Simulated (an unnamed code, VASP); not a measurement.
# CdF2 in VASP and in the unnamed code

Contents of POSCAR:

```
CdF2
1.0
    0.0000000000      2.6940000000      2.6940000000
    2.6940000000      0.0000000000      2.6940000000
    2.6940000000      2.6940000000      0.0000000000
Cd F
1 2
Direct
   -0.0185597624      0.0185597624     -0.0185597624
    0.2500000000      0.2500000000      0.2500000000
    0.7500000000      0.7500000000      0.7500000000
```

INCAR.step1

```
  ALGO = Normal
  EDIFF = 1E-5
  ENCUT = 770
  GGA = PE
  GGA_COMPAT = False
  ISMEAR = 0
  LASPH = True
  LCHARG = False
  LREAL = False
  LWAVE = True
  NBANDS = 24
  NELM = 120
  PREC = Accurate
  SIGMA = 0.05
```

INCAR.step2

```
  ALGO = Normal
  EDIFF = 1E-6
  ENCUT = 770
  GGA_COMPAT = False
  ISIF = 2
  ISMEAR = 0
  ISTART = 1
  LASPH = True
  LCHARG = False
  LMIXTAU = True
  LREAL = False
  LWAVE = False
  METAGGA = R2SCAN
  NBANDS = 24
  NELM = 120
  PREC = Accurate
  SIGMA = 0.05
```

File KPOINTS:

```
k-points
0
Gamma
  8 8 8
```

Input for the unnamed code:

```yaml
crystal:
  lattice:
    - [0.0, 2.694, 2.694]
    - [2.694, 0.0, 2.694]
    - [2.694, 2.694, 0.0]
  atoms:
    - { symbol: Cd, position: [-0.0185597624, 0.0185597624, -0.0185597624] }
    - { symbol: F, position: [0.25, 0.25, 0.25] }
    - { symbol: F, position: [0.75, 0.75, 0.75] }
basis:
  ecutwfc: 500
kpoints:
  mp_grid: { grid: [8, 8, 8] }
hamiltonian:
  xc: r2scan
scf:
  occupations: { method: gaussian, width: 0.05 }
output:
  forces: true
  stress: true
  eigenvalues: true
```

Change from the starting cell: all Cd atoms moved -0.100 Å, as atom 1 along Cartesian [0 1 0].

Alike in both runs: task single point; functional r2SCAN; k mesh 8 × 8 × 8; occupations gaussian, width 0.05 eV; no spin polarisation.

```csv
,VASP,unnamed code
version,VASP 6.6.1,unnamed code
potentials or method,"VASP PAW PBE potentials, release 64 (Cd_sv_GW, F)","scalar-relativistic, plane waves, PAW"
plane-wave cutoff (eV),770,500
valence electrons in the cell,34,34
```

VASP gave:

- gap on the k mesh at the Fermi level (eV): 3.78
- least direct gap on the mesh (eV): 4.30
- pressure (GPa): 0.2
- traceless stress, the component that is largest in VASP (GPa): -0.28
- rms of the force components (eV/Å): 0.216

Question: Which values does the unnamed code return?

Answer: gap on the k mesh at the Fermi level (eV): 3.79; least direct gap on the mesh (eV): 4.30; pressure (GPa): 0.6; traceless stress, the component that is largest in VASP (GPa): -0.28; rms of the force components (eV/Å): 0.215.

VASP's potentials were made for PBE, not for r2SCAN. Atom by atom the forces differ by 0.000 eV/Å (rms over components).

Cost of the runs:

- unnamed code: 12 s of wall time on 1 thread (processor not recorded), started by `dft run input.yaml --threads 1 --pin off --max-ram 1228MiB --backend cpu --events-out ev --progress --plain --runs-dir out`.

Each run was timed once on a host shared with other jobs, which can slow it. A run may also have computed things that aren't shown. The unnamed code was a development build. These times show the scale of the cost.
